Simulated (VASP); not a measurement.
# Si5Ge (P3m1) in VASP: a series of runs

Aim: see how the results for Si5Ge move with the level of theory and the settings. Levels: PBE0, PBE, r2SCAN. Tasks: single point.

All numbers are computed with VASP 6.6.1; they aren't measurements. Logs are shortened: lines on timing, memory, paths and dates and some standing lists are left out, and cuts for length are marked.

## 1. The cell of the first run

Symmetry: P3m1, No. 156, trigonal system. Conventional cell: a = 3.873 Å, b = 3.873 Å, c = 9.485 Å, α = 90.00°, β = 90.00°, γ = 120.00°. Within 3.1 Å of Si (site symmetry 3m) lie 3 Si at 2.37 Å and 1 Ge at 2.40 Å. Within 3.1 Å of Si (site symmetry 3m) lie 4 Si at 2.36 to 2.37 Å. Si (site symmetry 3m) has 1 Si at 2.35 Å and 3 Ge at 2.38 Å within 3.1 Å. Within 3.1 Å of Si (site symmetry 3m) lie 4 Si at 2.36 to 2.37 Å. Within 3.1 Å of Si (site symmetry 3m) lie 4 Si at 2.35 to 2.37 Å. Within 3.1 Å of Ge (site symmetry 3m) lie 4 Si at 2.38 to 2.40 Å.

## 2. Single point, PBE0

File POSCAR:

```
Si5Ge
1.0
    3.8731228747      0.0000000000      0.0000000000
   -1.9365614373      3.3542228015      0.0000000000
    0.0000000000      0.0000000000      9.4848246374
Si Ge
5 1
Direct
    0.0000000000      0.0000000000     -0.0032504489
    0.6666666667      0.3333333333      0.6665279476
    0.3333333333      0.6666666667      0.3366787532
    0.6666666667      0.3333333333      0.9153029420
    0.3333333333      0.6666666667      0.5846298178
    0.0000000000      0.0000000000      0.2501109882
```

File INCAR.step1:

```
PREC = Accurate
ENCUT = 520
EDIFF = 1E-5
ISMEAR = 0
SIGMA = 0.01
LREAL = F
LASPH = T
NELM = 100
ALGO = Normal
ISIF = 2
LWAVE = T
LCHARG = F
GGA = PE
NBANDS = 26
KPAR = 2
```

File INCAR.step2:

```
PREC = Accurate
ENCUT = 520
EDIFF = 1E-6
ISMEAR = 0
SIGMA = 0.01
LREAL = F
LASPH = T
NELM = 100
ALGO = Normal
ISIF = 2
LWAVE = F
LCHARG = F
GGA = PE
LHFCALC = T
AEXX = 0.25
PRECFOCK = Fast
ISTART = 1
NBANDS = 26
KPAR = 2
```

File KPOINTS:

```
Automatic mesh
0
Gamma
  6 6 2
```

Potentials or basis: VASP PAW PBE potentials, release 64 (Si, Ge_d).

Command:

```sh
cat potpaw_PBE.64/Si/POTCAR potpaw_PBE.64/Ge_d/POTCAR > POTCAR
cp INCAR.step1 INCAR
mpirun -np 2 vasp_std > vasp.out
cp INCAR.step2 INCAR
mpirun -np 2 vasp_std > vasp.out
```

OUTCAR:

```text
PREC = Accurate
   ENCUT = 520
   EDIFF = 1E-6
   ISMEAR = 0
   LREAL = F
   LASPH = T
   NELM = 100
   ISIF = 2
   GGA = PE
   LHFCALC = T
   AEXX = 0.25
   PRECFOCK = Fast
   ISTART = 1

 ion  position               nearest neighbor table
   1  0.000  0.000  0.997-   4 2.37   4 2.37   4 2.37   6 2.40
   2  0.667  0.333  0.667-   4 2.36   5 2.37   5 2.37   5 2.37
   3  0.333  0.667  0.337-   5 2.35   6 2.38   6 2.38   6 2.38
   4  0.667  0.333  0.915-   2 2.36   1 2.37   1 2.37   1 2.37
   5  0.333  0.667  0.585-   3 2.35   2 2.37   2 2.37   2 2.37
   6  0.000  0.000  0.250-   3 2.38   3 2.38   3 2.38   1 2.40

  LATTYP: Found a hexagonal cell.
 ALAT       =     3.8731228747
 C/A-ratio  =     2.4488829671

  Lattice vectors:

 A1 = (   3.8731228747,   0.0000000000,   0.0000000000)
 A2 = (  -1.9365614373,   3.3542228015,   0.0000000000)
 A3 = (   0.0000000000,   0.0000000000,   9.4848246374)

Analysis of symmetry for initial positions (statically):
=====================================================================
 Subroutine PRICEL returns:
 Original cell was already a primitive cell.

 Routine SETGRP: Setting up the symmetry group for a
 hexagonal supercell.

 Subroutine GETGRP returns: Found  6 space group operations
 (whereof  6 operations were pure point group operations)
 out of a pool of 24 trial point group operations.

The static configuration has the point symmetry C_3v.

Analysis of symmetry for dynamics (positions and initial velocities):
=====================================================================
 Subroutine PRICEL returns:
 Original cell was already a primitive cell.

 Routine SETGRP: Setting up the symmetry group for a
 hexagonal supercell.

 Subroutine GETGRP returns: Found  6 space group operations
 (whereof  6 operations were pure point group operations)
 out of a pool of 24 trial point group operations.

The dynamic configuration has the point symmetry C_3v.

 Subroutine INISYM returns: Found  6 space group operations
 (whereof  6 operations are pure point group operations),
 and found     1 'primitive' translations

----------------------------------------------------------------------------------------

                                     Primitive cell

  volume of cell :     123.2204

  direct lattice vectors                    reciprocal lattice vectors
     3.873122875  0.000000000  0.000000000     0.258189588  0.149065828  0.000000000
    -1.936561437  3.354222802  0.000000000     0.000000000  0.298131656  0.000000000
     0.000000000  0.000000000  9.484824637     0.000000000  0.000000000  0.105431575

  length of vectors
     3.873122875  3.873122875  9.484824637     0.298131656  0.298131656  0.105431575

  position of ions in fractional coordinates (direct lattice)
     0.000000000  0.000000000  0.996749551
     0.666666667  0.333333333  0.666527948
     0.333333333  0.666666667  0.336678753
     0.666666667  0.333333333  0.915302942
     0.333333333  0.666666667  0.584629818
     0.000000000  0.000000000  0.250110988

  ion indices of the primitive-cell ions
   primitive index   ion index
                 1           1
                 2           2
                 3           3
                 4           4
                 5           5
                 6           6

----------------------------------------------------------------------------------------

 KPOINTS: Automatic mesh

Automatic generation of k-mesh.
 Grid dimensions read from file:
 generate k-points for:    6    6    2

 Generating k-lattice:

  Cartesian coordinates                     Fractional coordinates (reciprocal lattice)
     0.043031598  0.024844305  0.000000000     0.166666667  0.000000000  0.000000000
     0.000000000  0.049688609  0.000000000     0.000000000  0.166666667  0.000000000
     0.000000000  0.000000000  0.052715787     0.000000000  0.000000000  0.500000000

  Length of vectors
     0.049688609  0.049688609  0.052715787

  Shift w.r.t. Gamma in fractional coordinates (k-lattice)
     0.000000000  0.000000000  0.000000000

 Subroutine IBZKPT returns following result:
 ===========================================

 Found     14 irreducible k-points:

 Following reciprocal coordinates:
            Coordinates               Weight
  0.000000  0.000000  0.000000      1.000000
  0.166667  0.000000  0.000000      6.000000
  0.333333  0.000000  0.000000      6.000000
  0.500000  0.000000  0.000000      3.000000
  0.166667  0.166667  0.000000      6.000000
  0.333333  0.166667  0.000000     12.000000
  0.333333  0.333333  0.000000      2.000000
  0.000000  0.000000  0.500000      1.000000
  0.166667  0.000000  0.500000      6.000000
  0.333333  0.000000  0.500000      6.000000
  0.500000  0.000000  0.500000      3.000000
  0.166667  0.166667  0.500000      6.000000
  0.333333  0.166667  0.500000     12.000000
  0.333333  0.333333  0.500000      2.000000
[... 28 lines left out ...]
   PSTRESS=    0.0 pullay stress
   NELECT =      34.0000    total number of electrons
   NUPDOWN=      -1.0000    fix difference up-down
   EMIN   =  10.00;   EMAX   =-10.00  energy-range for DOS
   EFERMI =   0.00;   METHOD = LEGACY
   ISMEAR =     0;   SIGMA  =   0.01  broadening in eV -4-tet -1-fermi 0-gaus
   EFERMI_NEDOS =   21; number of points for ismear=-14 and -15
   IALGO  =     38    algorithm
   IMIX   =      1    mixing-type and parameters
     AMIX     =   0.40;   BMIX     =  1.00
     AMIX_MAG =   1.60;   BMIX_MAG =  1.00
  volume/ion in A,a.u.               =      20.54       138.59
  Fermi-wavevector in a.u.,A,eV,Ry     =   1.065795  2.014060 15.455113  1.135919
  Thomas-Fermi vector in A             =   2.201358
   LORBIT       =      0    0 simple, 1 ext, 2 COOP (PROOUT), +10 PAW based schemes
   GGA     = PE    functional components
   LHFCALC =     T    Hartree Fock is set to
   PRECFOCK=fast      Normal, Fast or Accurate (Low or Medium for compatibility)
   ENCUT4O =  -1.0   cutoff for four orbital integrals eV
   NKREDX  =     1    reduce k-point grid by
   NKREDY  =     1    reduce k-point grid by
   NKREDZ  =     1    reduce k-point grid by
   AEXX    =    0.2500 exact exchange contribution
   HFSCREEN=    0.0000 screening length (either q_TF or 0.3 A-1)
   HFSCREENC=   0.0000 screening length for correlation (either q_TF or 0.3 A-1)
   ENCUTFOCK=  -1.0 apply spherical cutoff to Coloumb kernel
   IVDW    =     0    specifies the selected vdW correction
   LEPSILON=     F    determine dielectric tensor
   LRPA    =     F    only Hartree local field effects (RPA)
 non-spin polarized calculation
 Gauss-broadening in eV      SIGMA  =   0.01
  energy-cutoff  :      520.00
  volume of cell :      123.22
 maximum number of plane-waves:      3375
 NGX is ok and might be reduce to    30
  NGX = 16; NGY = 16; NGZ = 40

 number of electron      33.9999999 magnetization

 Free energy of the ion-electron system (eV)
  ---------------------------------------------------
  ext. energy  EPLUGINS =         0.00000000
  ---------------------------------------------------
  free energy    TOTEN  =       -39.72105831 eV

  energy without entropy =      -39.72105831  energy(sigma->0) =      -39.72105831

 E-fermi :   5.0981     XC(G=0):  -7.5184

 val. band max:        4.9803752452   @ k =   0.0000   0.0000   0.0000
 cond. band min:       6.8676054479   @ k =   0.5000   0.0000   0.0000
 fundamental gap:      1.8872302028
 Fermi energy:         5.0980529382

 k-point     1 :       0.0000    0.0000    0.0000
  band No.  band energies     occupation
      1     -22.3367      2.00000
      2     -22.3323      2.00000
      3     -22.3323      2.00000
      4     -22.3037      2.00000
      5     -22.3037      2.00000
      6      -8.5714      2.00000
[... 18 lines left out ...]
     25       9.8151      0.00000
     26      10.1991      0.00000

 k-point     2 :       0.1667    0.0000    0.0000
  band No.  band energies     occupation
      1     -22.3360      2.00000
      2     -22.3324      2.00000
      3     -22.3308      2.00000
      4     -22.3043      2.00000
      5     -22.3031      2.00000
      6      -8.2197      2.00000
[... 18 lines left out ...]
     25      10.8012      0.00000
[... 318 lines left out ...]
     25      11.7382      0.00000
     26      12.2200      0.00000

 k-point    14 :       0.3333    0.3333    0.5000
  band No.  band energies     occupation
      1     -22.3336      2.00000
      2     -22.3301      2.00000
      3     -22.3283      2.00000
      4     -22.3034      2.00000
      5     -22.3031      2.00000
      6      -5.2510      2.00000
[... 18 lines left out ...]
     25      12.5890      0.00000
     26      12.9296      0.00000

------------------------ aborting loop because EDIFF is reached ----------------------------------------

  FORCE on cell =-STRESS in cart. coord.  units (eV):
  Direction    XX          YY          ZZ          XY          YZ          ZX
  --------------------------------------------------------------------------------------
  -------------------------------------------------------------------------------------
  Total       -0.3341153     -0.3341153     -0.5556967     -0.0000000      0.0000000      0.0000000
  in kB       -4.3443459     -4.3443459     -7.2254667     -0.0000000      0.0000000      0.0000000
  external PRESSURE =      -5.3047195 kB  Pullay stress =       0.0000000 kB

 VOLUME and BASIS-vectors are now :
 -----------------------------------------------------------------------------
  energy-cutoff  :      520.00
  volume of cell :      123.22
      direct lattice vectors                 reciprocal lattice vectors
     3.873122875  0.000000000  0.000000000     0.258189588  0.149065828  0.000000000
    -1.936561437  3.354222802  0.000000000     0.000000000  0.298131656  0.000000000
     0.000000000  0.000000000  9.484824637     0.000000000  0.000000000  0.105431575

 POSITION                                       TOTAL-FORCE (eV/Angst)
 -----------------------------------------------------------------------------------
      0.00000      0.00000      9.45399         0.000000     -0.000000     -0.037492
      1.93656      1.11807      6.32190         0.000000     -0.000000     -0.000823
     -0.00000      2.23615      3.19334         0.000000     -0.000000      0.032718
      1.93656      1.11807      8.68149         0.000000     -0.000000     -0.009476
     -0.00000      2.23615      5.54511         0.000000     -0.000000      0.009994
      0.00000      0.00000      2.37226        -0.000000      0.000000      0.005079
 -----------------------------------------------------------------------------------
    total drift:                               -0.000008      0.000002     -0.000336

  FREE ENERGIE OF THE ION-ELECTRON SYSTEM (eV)
  ---------------------------------------------------
  free  energy   TOTEN  =       -39.7210583100 eV

  energy  without entropy=      -39.7210583100  energy(sigma->0) =      -39.72105831
```

It took 12 min on 2 MPI ranks of Intel Xeon Platinum 8488C (Sapphire Rapids), shared host; peak memory 0.26 GiB.

What came out:

```yaml
Free_energy: -39.7211 eV
Pressure: -0.5 GPa
Largest_force: 0.037 eV/Å
Band_gap_on_the_k_mesh: 1.89 eV (least direct gap 2.85 eV)
```

Forces on the atoms (eV/Å):
```
Si   0.000  0.000 -0.037
Si   0.000  0.000 -0.001
Si   0.000  0.000  0.033
Si   0.000  0.000 -0.009
Si   0.000  0.000  0.010
Ge   0.000  0.000  0.005
```

Levels at points of the mesh, in eV from the valence-band top:
| k point | band 14 | band 15 | band 16 | band 17 | band 18 | band 19 | band 20 | band 21 |
| --- | --- | --- | --- | --- | --- | --- | --- | --- |
| (0.00, 0.00, 0.00) | -1.09 | -0.03 | 0.00 | 0.00 | 2.85 | 2.87 | 3.91 | 3.91 |
| (0.50, 0.00, 0.00) | -3.18 | -3.06 | -2.10 | -1.96 | 1.89 | 1.97 | 3.23 | 3.46 |
| (0.00, 0.00, 0.50) | -0.66 | -0.66 | -0.37 | -0.37 | 2.62 | 3.51 | 3.58 | 4.53 |
| (0.50, 0.00, 0.50) | -2.98 | -2.84 | -1.40 | -1.39 | 2.17 | 2.44 | 2.61 | 4.02 |

Caveat: the PAW data sets were made with another functional, which shifts forces and pressure a little. A k mesh can miss the band edges.

## 3. Single point, PBE

File INCAR:

```
ALGO = Normal
EDIFF = 1E-7
ENCUT = 520
GGA = PE
ISIF = 2
ISMEAR = -1
LASPH = True
LCHARG = True
LELF = True
LREAL = False
LVHAR = True
LWAVE = False
NBANDS = 26
NELM = 60
PREC = Accurate
SIGMA = 0.02
```

File KPOINTS:

```
k-points
0
Gamma
  12 12 4
```

POSCAR is that of step 2.

Potentials or basis: VASP PAW PBE potentials, release 64 (Si, Ge_d).

Command:

```sh
cat potpaw_PBE.64/Si/POTCAR potpaw_PBE.64/Ge_d/POTCAR > POTCAR
mpirun -np 1 vasp_std > vasp.out
```

Wall time 1.9 min (1 thread of Intel Xeon 6975P-C (Granite Rapids), shared host); peak memory 0.35 GiB.

The run converged. Its results:

```
Free energy            : -31.5657 eV
Pressure               : 1.6 GPa
Largest force          : 0.080 eV/Å
Band gap on the k mesh : 0.58 eV (least direct gap 1.47 eV)
```

Forces on the atoms (eV/Å):
```
Si   0.000  0.000 -0.071
Si   0.000  0.000 -0.003
Si   0.000  0.000  0.080
Si   0.000  0.000 -0.006
Si   0.000  0.000  0.010
Ge   0.000  0.000 -0.010
```

Levels at points of the mesh, in eV from the valence-band top:
| k point | band 14 | band 15 | band 16 | band 17 | band 18 | band 19 | band 20 | band 21 |
| --- | --- | --- | --- | --- | --- | --- | --- | --- |
| (0.00, 0.00, 0.00) | -0.98 | -0.04 | 0.00 | 0.00 | 1.48 | 1.49 | 2.50 | 2.50 |
| (0.50, 0.00, 0.00) | -2.90 | -2.80 | -1.89 | -1.77 | 0.65 | 0.74 | 1.88 | 2.10 |
| (0.00, 0.00, 0.50) | -0.60 | -0.60 | -0.36 | -0.36 | 1.27 | 2.10 | 2.14 | 3.06 |
| (0.50, 0.00, 0.50) | -2.68 | -2.56 | -1.26 | -1.26 | 0.91 | 1.17 | 1.26 | 2.63 |

A k mesh can miss the band edges.

## 4. Single point, PBE

This run uses another cell than the first one, of 20.93 Å³/atom.

File INCAR:

```
ALGO     = Normal         # electronic algorithm
EDIFF    = 1E-7           # SCF threshold, eV
ENCUT    = 520            # plane-wave cutoff, eV
GGA      = PE             # functional
ISIF     = 2              # what is computed and relaxed
ISMEAR   = -1             # smearing method
LASPH    = T              # aspherical terms in the spheres
LCHARG   = T              # write CHGCAR
LELF     = T              # ELF
LREAL    = F              # projectors in reciprocal space
LVHAR    = T            
LWAVE    = F              # write WAVECAR
NBANDS   = 26             # bands
NELM     = 80             # most SCF steps
PREC     = Accurate       # precision mode
SIGMA    = 0.02           # smearing width, eV
```

KPOINTS is that of step 3.

File POSCAR:

```
Si5Ge
1.0
    3.8975686200      0.0000000000      0.0000000000
   -1.9487843100      3.3753934379      0.0000000000
    0.0000000000      0.0000000000      9.5457972915
Si Ge
5 1
Direct
    0.0000000000      0.0000000000     -0.0039630852
    0.6666666667      0.3333333333      0.6665216207
    0.3333333333      0.6666666667      0.3374199369
    0.6666666667      0.3333333333      0.9149341601
    0.3333333333      0.6666666667      0.5849970446
    0.0000000000      0.0000000000      0.2500903228
```

Command:

```sh
cat potpaw_PBE.64/Si/POTCAR potpaw_PBE.64/Ge_d/POTCAR > POTCAR
mpirun -np 1 vasp_std > vasp.out
```

Run time: 2.3 min. Hardware: 1 thread of Intel Xeon 6975P-C (Granite Rapids), shared host; peak memory 0.35 GiB.

It converged, with:

| Quantity | Value |
| --- | --- |
| Free energy | -31.5772 eV |
| Pressure | -0.1 GPa |
| Band gap on the k mesh | 0.60 eV (least direct gap 1.39 eV) |

Levels at points of the mesh, in eV from the valence-band top:
```
           k point  band 13  band 14  band 15  band 16  band 17  band 18  band 19  band 20  band 21  band 22
(0.00, 0.00, 0.00)    -0.97    -0.97    -0.05     0.00     0.00     1.39     1.42     2.48     2.48     2.50
(0.50, 0.00, 0.00)    -2.88    -2.87    -2.76    -1.88    -1.73     0.67     0.76     1.86     2.09     3.89
(0.00, 0.00, 0.50)    -1.29    -0.61    -0.61    -0.34    -0.34     1.20     2.01     2.08     3.02     3.02
(0.50, 0.00, 0.50)    -3.59    -2.65    -2.50    -1.25    -1.24     0.92     1.18     1.20     2.62     2.78
```

A k mesh can miss the band edges.

## 5. Single point, r2SCAN

File POSCAR:

```
Si5Ge
1.0
    3.8731228747      0.0000000000      0.0000000000
   -1.9365614373      3.3542228015      0.0000000000
    0.0000000000      0.0000000000      9.4848246374
Si Ge
5 1
Direct
    0.0000000000      0.0000000000     -0.0032504489
    0.6666666667      0.3333333333      0.6665279476
    0.3333333333      0.6666666667      0.3366787532
    0.6666666667      0.3333333333      0.9153029420
    0.3333333333      0.6666666667      0.5846298178
    0.0000000000      0.0000000000      0.2501109882
```

File INCAR.step1:

```
PREC = Accurate
ENCUT = 520
ISMEAR = -1
SIGMA = 0.02
LREAL = False
LASPH = True
NELM = 80
NBANDS = 26
GGA = PE
ALGO = Normal
EDIFF = 1E-4
LWAVE = True
LCHARG = False
```

File INCAR.step2:

```
PREC = Accurate
ENCUT = 520
EDIFF = 1E-6
ISMEAR = -1
SIGMA = 0.02
LREAL = False
LASPH = True
NELM = 80
ALGO = Normal
ISIF = 2
LWAVE = False
LCHARG = False
METAGGA = R2SCAN
LMIXTAU = True
NBANDS = 26
ISTART = 1
```

File KPOINTS:

```
regular mesh
0
Gamma
  12 12 4
```

Command:

```sh
cat potpaw_PBE.64/Si/POTCAR potpaw_PBE.64/Ge_d/POTCAR > POTCAR
cp INCAR.step1 INCAR
mpirun -np 1 vasp_std > vasp.out
cp INCAR.step2 INCAR
mpirun -np 1 vasp_std > vasp.out
```

Wall time 6.6 min (1 thread of Intel Xeon 6975P-C (Granite Rapids), shared host); peak memory 0.38 GiB.

The run converged. Its results:

```
Free energy            : -57.7063 eV
Pressure               : -0.2 GPa
Largest force          : 0.019 eV/Å
Band gap on the k mesh : 0.78 eV (least direct gap 1.80 eV)
```

Forces on the atoms (eV/Å):
```
Si   0.000  0.000 -0.017
Si   0.000  0.000  0.001
Si   0.000  0.000  0.019
Si   0.000  0.000  0.001
Si   0.000  0.000  0.000
Ge   0.000  0.000 -0.004
```

Levels at points of the mesh, in eV from the valence-band top:
```csv
k point,band 15,band 16,band 17,band 18,band 19,band 20
"(0.00, 0.00, 0.00)",-0.04,0.00,0.00,1.80,1.82,2.69
"(0.50, 0.00, 0.00)",-2.91,-2.00,-1.87,0.86,0.95,2.14
"(0.00, 0.00, 0.50)",-0.63,-0.38,-0.38,1.60,2.42,2.46
"(0.50, 0.00, 0.50)",-2.70,-1.34,-1.33,1.13,1.40,1.59
```

Caveat: the PAW data sets were made with another functional, which shifts forces and pressure a little.

## 6. Overview

```csv
level,cell,k mesh,smearing,grid for exact exchange (PRECFOCK),share of exact exchange,gap on the mesh (eV),pressure (GPa),largest force (eV/Å)
PBE0,"a = 3.873, b = 3.873, c = 9.485 Å, angles 90.0, 90.0, 120.0°, 6 atoms, atomic positions A",6 × 6 × 2,gaussian 0.01 eV,Fast,0.25,1.89,-0.5,0.04
PBE,"a = 3.873, b = 3.873, c = 9.485 Å, angles 90.0, 90.0, 120.0°, 6 atoms, atomic positions A",12 × 12 × 4,fermi-dirac 0.02 eV,-,-,0.58,1.6,0.08
PBE,"a = 3.898, b = 3.898, c = 9.546 Å, angles 90.0, 90.0, 120.0°, 6 atoms, atomic positions B",12 × 12 × 4,fermi-dirac 0.02 eV,-,-,0.60,-0.1,-
r2SCAN,"a = 3.873, b = 3.873, c = 9.485 Å, angles 90.0, 90.0, 120.0°, 6 atoms, atomic positions A",12 × 12 × 4,fermi-dirac 0.02 eV,-,-,0.78,-0.2,0.02
```

Alike in all rows: task single point; potentials or basis VASP PAW PBE potentials, release 64 (Si, Ge_d); no spin polarisation; cutoff (eV) 520.

On the cell as given the gap runs from 0.58 eV (PBE) to 1.89 eV (PBE0); the meshes differ, which moves gaps too. The pressure there spans -0.5 GPa (PBE0) to 1.6 GPa (PBE); a positive pressure means that this level wants a larger cell, a negative one a smaller.

Caveats: the PAW data sets were made with another functional, which shifts forces and pressure a little (at least some runs).

Total energies depend on the potentials used, so only differences within one code and one set of settings carry meaning.
